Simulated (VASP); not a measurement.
# B3H4NO5 (C2/c) in VASP: further runs, part 3 of 3

VASP 6.6.1.

### Step 4. Electric field gradients, r2SCAN

POSCAR reads:

```
B3H4NO5
1.0
    4.8818491284     -4.4032878400      0.0000000000
    4.8818491284      4.4032878400      0.0000000000
   -2.1575428370      0.0000000000      8.9797470284
B H N O
12 16 4 20
Direct
    0.7941794800      0.7976872200      0.2673000200
    0.2023127800      0.2058205200      0.2326999800
    0.2058205200      0.2023127800      0.7326999800
    0.7976872200      0.7941794800      0.7673000200
    0.4316838900      0.9222131200      0.3188203600
    0.0777868800      0.5683161100      0.1811796400
    0.5683161100      0.0777868800      0.6811796400
    0.9222131200      0.4316838900      0.8188203600
    0.1131968100      0.0329723200      0.4331365300
    0.9670276800      0.8868031900      0.0668634700
    0.8868031900      0.9670276800      0.5668634700
    0.0329723200      0.1131968100      0.9331365300
    0.6394490000      0.1455764300      0.1092030800
    0.8544235700      0.3605510000      0.3907969200
    0.3605510000      0.8544235700      0.8907969200
    0.1455764300      0.6394490000      0.6092030800
    0.6786386300      0.3091599200      0.9978943600
    0.6908400800      0.3213613700      0.5021056400
    0.3213613700      0.6908400800      0.0021056400
    0.3091599200      0.6786386300      0.4978943600
    0.5040134400      0.3763222100      0.1226128400
    0.6236777900      0.4959865600      0.3773871600
    0.4959865600      0.6236777900      0.8773871600
    0.3763222100      0.5040134400      0.6226128400
    0.4471411500      0.2009514300      0.9749181300
    0.7990485700      0.5528588500      0.5250818700
    0.5528588500      0.7990485700      0.0250818700
    0.2009514300      0.4471411500      0.4749181300
    0.5692788200      0.2622399800      0.0510857000
    0.7377600200      0.4307211800      0.4489143000
    0.4307211800      0.7377600200      0.9489143000
    0.2622399800      0.5692788200      0.5510857000
    0.9091397000      0.9265743400      0.4037448400
    0.0734256600      0.0908603000      0.0962551600
    0.0908603000      0.0734256600      0.5962551600
    0.9265743400      0.9091397000      0.9037448400
    0.7886748700      0.8987948400      0.1371991600
    0.1012051600      0.2113251300      0.3628008400
    0.2113251300      0.1012051600      0.8628008400
    0.8987948400      0.7886748700      0.6371991600
    0.4065404200      0.0939207900      0.2523015200
    0.9060792100      0.5934595800      0.2476984800
    0.5934595800      0.9060792100      0.7476984800
    0.0939207900      0.4065404200      0.7523015200
    0.5910328400      0.7742389400      0.3007218600
    0.2257610600      0.4089671600      0.1992781400
    0.4089671600      0.2257610600      0.6992781400
    0.7742389400      0.5910328400      0.8007218600
    0.2894422600      0.8892491300      0.4053058900
    0.1107508700      0.7105577400      0.0946941100
    0.7105577400      0.1107508700      0.5946941100
    0.8892491300      0.2894422600      0.9053058900
```

INCAR.step1 reads:

```
SYSTEM = B3H4NO5
PREC = Accurate ; ENCUT = 520
ISMEAR = -1 ; SIGMA = 0.02
LREAL = Auto ; LASPH = .True.
NELM = 60 ; NBANDS = 128
GGA = PE ; ALGO = Normal
EDIFF = 1E-4 ; LWAVE = .True.
LCHARG = .False. ; LUSENCCL = .False.
```

INCAR.step2 reads:

```
SYSTEM = B3H4NO5
PREC = Accurate ; ENCUT = 520
EDIFF = 1E-8 ; ISMEAR = -1
SIGMA = 0.02 ; LREAL = Auto
LASPH = .True. ; NELM = 60
ALGO = Normal ; ISIF = 2
LWAVE = .False. ; LCHARG = .False.
METAGGA = R2SCAN ; LMIXTAU = .True.
LEFG = .True. ; NBANDS = 128
ISTART = 1 ; LUSENCCL = .False.
```

KPOINTS reads:

```
regular mesh
0
Gamma
  4 4 3
  0 0 0
```

Potentials or basis: VASP PAW PBE potentials, release 64 (B, H, N, O).

Launch:

```console
$ cat potpaw_PBE.64/B/POTCAR potpaw_PBE.64/H/POTCAR potpaw_PBE.64/N/POTCAR potpaw_PBE.64/O/POTCAR > POTCAR
$ cp INCAR.step1 INCAR
$ mpirun -np 1 vasp_std > vasp.out
$ cp INCAR.step2 INCAR
$ mpirun -np 1 vasp_std > vasp.out
```

OUTCAR:

```text
SYSTEM = B3H4NO5
   PREC = Accurate
   ENCUT = 520
   EDIFF = 1E-8
   ISMEAR = -1
   LREAL = Auto
   LASPH = .True.
   NELM = 60
   ISIF = 2
   METAGGA = R2SCAN
   ISTART = 1

 ion  position               nearest neighbor table
   1  0.794  0.798  0.267-  45 1.45  42 1.46  37 1.46  33 1.52
   2  0.202  0.206  0.233-  46 1.45  41 1.46  38 1.46  34 1.52
   3  0.206  0.202  0.733-  47 1.45  44 1.46  39 1.46  35 1.52
   4  0.798  0.794  0.767-  48 1.45  43 1.46  40 1.46  36 1.52
   5  0.432  0.922  0.319-  41 1.36  45 1.37  49 1.39
   6  0.078  0.568  0.181-  42 1.36  46 1.37  50 1.39
   7  0.568  0.078  0.681-  43 1.36  47 1.37  51 1.39
   8  0.922  0.432  0.819-  44 1.36  48 1.37  52 1.39
   9  0.113  0.033  0.433-  38 1.42  49 1.45  35 1.51  33 1.54
  10  0.967  0.887  0.067-  37 1.42  50 1.45  36 1.51  34 1.54
  11  0.887  0.967  0.567-  40 1.42  51 1.45  33 1.51  35 1.54
[... 2356 lines left out ...]

 Electric field gradients after diagonalization (V/A^2)
 (convention: |V_zz| > |V_xx| > |V_yy|)
----------------------------------------------------------------------
 ion       V_xx      V_yy      V_zz     asymmetry (V_yy - V_xx)/ V_zz
----------------------------------------------------------------------
   1      -5.664    -1.862     7.525       0.505
   2      -5.664    -1.862     7.525       0.505
   3      -5.664    -1.862     7.525       0.505
   4      -5.664    -1.862     7.525       0.505
   5     -19.841   -14.237    34.077       0.164
   6     -19.841   -14.237    34.077       0.164
[... 44 lines left out ...]
  51     -43.935   -37.838    81.773       0.075
  52     -43.935   -37.838    81.773       0.075
----------------------------------------------------------------------

           NMR quadrupolar parameters

 Cq : quadrupolar parameter    Cq=e*Q*V_zz/h
 eta: asymmetry parameters     (V_yy - V_xx)/ V_zz
 Q  : nuclear electric quadrupole moment in mb (millibarn)
----------------------------------------------------------------------
 ion       Cq(MHz)       eta       Q (mb)
----------------------------------------------------------------------
   1       0.018       0.505       1.000
   2       0.018       0.505       1.000
   3       0.018       0.505       1.000
   4       0.018       0.505       1.000
   5       0.082       0.164       1.000
   6       0.082       0.164       1.000
[... 44 lines left out ...]
  51       0.198       0.075       1.000
  52       0.198       0.075       1.000
----------------------------------------------------------------------
```

OUTCAR.step1:

```text
SYSTEM = B3H4NO5
   PREC = Accurate
   ENCUT = 520
   ISMEAR = -1
   LREAL = Auto
   LASPH = .True.
   NELM = 60
[... 2258 lines left out ...]
      2.76327      2.15994      1.62695         0.021077      0.071050     -0.033017
[... 44 lines left out ...]
      2.72643     -2.64112      5.34020         0.196135      0.182105     -0.137714
      3.80096     -2.64112      8.12942        -0.196135      0.182105      0.137714
 -----------------------------------------------------------------------------------
    total drift:                               -0.000000     -0.000000     -0.000000

  FREE ENERGIE OF THE ION-ELECTRON SYSTEM (eV)
  ---------------------------------------------------
  free  energy   TOTEN  =      -353.2154709257 eV

  energy  without entropy=     -353.2154709257  energy(sigma->0) =     -353.21547093
```

OSZICAR.step1:

```text
N       E                     dE             d eps       ncg     rms          rms(c)
DAV:   1     0.110825929009E+04    0.11083E+04   -0.10414E+05  4352   0.143E+03
DAV:   2    -0.297900071916E+03   -0.14062E+04   -0.13615E+04  5304   0.340E+02
DAV:   3    -0.381206388308E+03   -0.83306E+02   -0.82792E+02  5328   0.853E+01
DAV:   4    -0.382391705356E+03   -0.11853E+01   -0.11824E+01  5304   0.109E+01
DAV:   5    -0.382414973769E+03   -0.23268E-01   -0.23245E-01  5232   0.143E+00    0.348E+01
DAV:   6    -0.354651480071E+03    0.27763E+02   -0.93031E+01  4992   0.271E+01    0.136E+01
DAV:   7    -0.353524608111E+03    0.11269E+01   -0.38795E+00  5264   0.556E+00    0.841E+00
DAV:   8    -0.353198104691E+03    0.32650E+00   -0.12894E+00  5272   0.405E+00    0.955E-01
DAV:   9    -0.353208327587E+03   -0.10223E-01   -0.13701E-01  5120   0.133E+00    0.552E-01
DAV:  10    -0.353213777392E+03   -0.54498E-02   -0.31192E-02  5024   0.638E-01    0.227E-01
DAV:  11    -0.353214512891E+03   -0.73550E-03   -0.27091E-03  5568   0.267E-01    0.107E-01
DAV:  12    -0.353215429556E+03   -0.91666E-03   -0.16832E-03  4880   0.156E-01    0.389E-02
DAV:  13    -0.353215470926E+03   -0.41369E-04   -0.19725E-04  3712   0.624E-02
   1 F= -.35321547E+03 E0= -.35321547E+03  d E =-.997803E-12
```

Wall time 15 min (1 × NVIDIA H100 80GB with 1 thread of Intel Xeon Platinum 8481C at 2.70GHz (Sapphire Rapids), shared host); peak memory 1.7 GiB.

What came out:

```yaml
Free_energy: -391.1745 eV
Pressure: 0.2 GPa
Largest_force: 0.019 eV/Å
Band_gap_on_the_k_mesh: 6.53 eV
Largest_electric_field_gradient_by_atom: B +7.5, +34.1, +10.3 (each value once); H +26.5, +25.7, +32.5, +26.4 (each value once); N +9.8; O -117.9, +88.8, +80.7, +89.1, +81.8 (each value once) V/Å²
```

Forces on the atoms (eV/Å):
```
B   -0.006 -0.007  0.002
B    0.006 -0.007 -0.002
B    0.006  0.007 -0.002
B   -0.006  0.007  0.002
B   -0.003  0.000 -0.004
B    0.003  0.000  0.004
B    0.003  0.000  0.004
B   -0.003  0.000 -0.004
B    0.013  0.008 -0.013
B   -0.013  0.008  0.013
B   -0.013 -0.008  0.013
B    0.013 -0.008 -0.013
H   -0.009  0.000  0.000
H    0.009  0.000  0.000
H    0.009  0.000  0.000
H   -0.009  0.000  0.000
H    0.003 -0.003  0.006
H   -0.003 -0.003 -0.006
H   -0.003  0.003 -0.006
H    0.003  0.003  0.006
H    0.008 -0.002 -0.004
H   -0.008 -0.002  0.004
H   -0.008  0.002  0.004
H    0.008  0.002 -0.004
H    0.013  0.000  0.009
H   -0.013  0.000 -0.009
H   -0.013  0.000 -0.009
H    0.013  0.000  0.009
N    0.007  0.006  0.002
N   -0.007  0.006 -0.002
N   -0.007 -0.006 -0.002
N    0.007 -0.006  0.002
O    0.010 -0.004 -0.006
O   -0.010 -0.004  0.006
O   -0.010  0.004  0.006
O    0.010  0.004 -0.006
O    0.015  0.009  0.006
O   -0.015  0.009 -0.006
O   -0.015 -0.009 -0.006
O    0.015 -0.009  0.006
O    0.011 -0.001  0.004
O   -0.011 -0.001 -0.004
O   -0.011  0.001 -0.004
O    0.011  0.001  0.004
O   -0.006 -0.003  0.004
O    0.006 -0.003 -0.004
O    0.006  0.003 -0.004
O   -0.006  0.003  0.004
O   -0.014 -0.011  0.003
O    0.014 -0.011 -0.003
O    0.014  0.011 -0.003
O   -0.014  0.011  0.003
```

Electric field gradients, principal values (V/Å²):
```tsv
atom	least	middle	greatest (by size)
1 B	-1.862	-5.664	7.525
2 B	-1.862	-5.664	7.525
3 B	-1.862	-5.664	7.525
4 B	-1.862	-5.664	7.525
5 B	-14.237	-19.841	34.077
6 B	-14.237	-19.841	34.077
7 B	-14.237	-19.841	34.077
8 B	-14.237	-19.841	34.077
9 B	-1.786	-8.504	10.289
10 B	-1.786	-8.504	10.289
11 B	-1.786	-8.504	10.289
12 B	-1.786	-8.504	10.289
13 H	-12.848	-13.629	26.477
14 H	-12.848	-13.629	26.477
15 H	-12.848	-13.629	26.477
16 H	-12.848	-13.629	26.477
17 H	-12.600	-13.092	25.692
18 H	-12.600	-13.092	25.692
19 H	-12.600	-13.092	25.692
20 H	-12.600	-13.092	25.692
21 H	-15.587	-16.888	32.476
22 H	-15.587	-16.888	32.476
23 H	-15.587	-16.888	32.476
24 H	-15.587	-16.888	32.476
25 H	-13.049	-13.389	26.438
26 H	-13.049	-13.389	26.438
27 H	-13.049	-13.389	26.438
28 H	-13.049	-13.389	26.438
29 N	-2.307	-7.507	9.815
30 N	-2.307	-7.507	9.815
31 N	-2.307	-7.507	9.815
32 N	-2.307	-7.507	9.815
33 O	47.899	69.960	-117.858
34 O	47.899	69.960	-117.858
35 O	47.899	69.960	-117.858
36 O	47.899	69.960	-117.858
37 O	-14.181	-74.626	88.807
38 O	-14.181	-74.626	88.807
39 O	-14.181	-74.626	88.807
40 O	-14.181	-74.626	88.807
41 O	-21.194	-59.550	80.744
42 O	-21.194	-59.550	80.744
43 O	-21.194	-59.550	80.744
44 O	-21.194	-59.550	80.744
45 O	-22.976	-66.156	89.132
46 O	-22.976	-66.156	89.132
47 O	-22.976	-66.156	89.132
48 O	-22.976	-66.156	89.132
49 O	-37.838	-43.935	81.773
50 O	-37.838	-43.935	81.773
51 O	-37.838	-43.935	81.773
52 O	-37.838	-43.935	81.773
```

Caveat: without QUAD_EFG the Cq values of the log hold for a quadrupole moment of 1 mb, not for the nuclei; the PAW data sets were made with another functional, which shifts forces and pressure a little. A k mesh can miss the band edges.

### Step 5. Summary

| level | k mesh | gap on the mesh (eV) | pressure (GPa) | largest force (eV/Å) |
| --- | --- | --- | --- | --- |
| PBE | 4 × 4 × 3 | 5.99 | 4.7 | 0.30 |
| RPBE | 4 × 4 × 3, shifted | 6.42 | 8.4 | 0.46 |
| r2SCAN | 4 × 4 × 3 | 6.53 | 0.2 | 0.02 |

Alike in all rows: task electric field gradients; potentials or basis VASP PAW PBE potentials, release 64 (B, H, N, O); no spin polarisation; cell as given; cutoff (eV) 520; smearing fermi-dirac 0.02 eV.

On the cell as given the gap runs from 5.99 eV (PBE) to 6.53 eV (r2SCAN). The pressure there spans 0.2 GPa (r2SCAN) to 8.4 GPa (RPBE); a positive pressure means that this level wants a larger cell, a negative one a smaller.

Caveats: the cell stands under pressure (at least some runs); the PAW data sets were made with another functional, which shifts forces and pressure a little (at least some runs); a shifted mesh leaves out Γ, where band edges can lie (at least some runs).

Absolute energies hang on the potentials; compare differences alone.
